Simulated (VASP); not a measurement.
# AlNi: single point with PBEsol

System: AlNi, a slab with vacuum.

```
CELL_PARAMETERS angstrom
2.86217 0.00000 0.00000
0.00000 2.86217 0.00000
0.00000 0.00000 22.15541
ATOMIC_POSITIONS crystal
Ni 0.50000 0.50000 0.33852
Ni 0.50000 0.50000 0.46770
Ni 0.50000 0.50000 0.59689
Al 0.00000 0.00000 0.40311
Al 0.00000 0.00000 0.53230
Al 0.00000 0.00000 0.66148
```

This cell differs from its parent crystal: atoms taken out.

* Program: VASP 6.6.1
* Task: single point
* Functional: PBEsol
* Potentials or basis: VASP PAW PBE potentials, release 64 (Ni, Al)
* Cutoff: 520 eV
* k mesh: 12 × 12 × 1
* Occupations: gaussian, width 0.1 eV
* Spin: no spin polarisation
* Dipole correction: yes
* Further INCAR settings: ALGO = Normal; EDIFF = 1e-06; NBANDS = 28

The largest force is 1.025 eV/Å. The band gap on the k mesh is zero (an odd number of electrons rules out a gap without spin polarisation).

Forces in eV/Å, atoms in the order of the input:
```
Ni   0.000  0.000  0.763
Ni   0.000  0.000  0.209
Ni   0.000  0.000  0.320
Al   0.000  0.000 -1.025
Al   0.000  0.000 -0.085
Al   0.000  0.000 -0.182
```

Levels at points of the mesh, in eV from the Fermi level:
| k point | band 17 | band 18 | band 19 | band 20 | band 21 | band 22 |
| --- | --- | --- | --- | --- | --- | --- |
| (0.00, 0.00, 0.00) | -0.88 | -0.85 | -0.62 | -0.55 | 0.99 | 3.10 |
| (0.50, 0.00, 0.00) | -0.87 | -0.78 | -0.75 | -0.72 | -0.20 | -0.08 |
| (0.50, 0.50, 0.00) | -0.17 | 0.02 | 0.02 | 1.57 | 2.06 | 2.15 |

Wall time 12 min on 1 thread of Intel Xeon 8259CL, with other jobs on the host, peak memory 0.33 GiB.

Caveat: the cell differs from its parent crystal (atoms taken out); the PAW data sets were made with another functional, which shifts forces and pressure a little. Spin polarisation is off, so any magnetic state and its effect on volume and gap are missing.
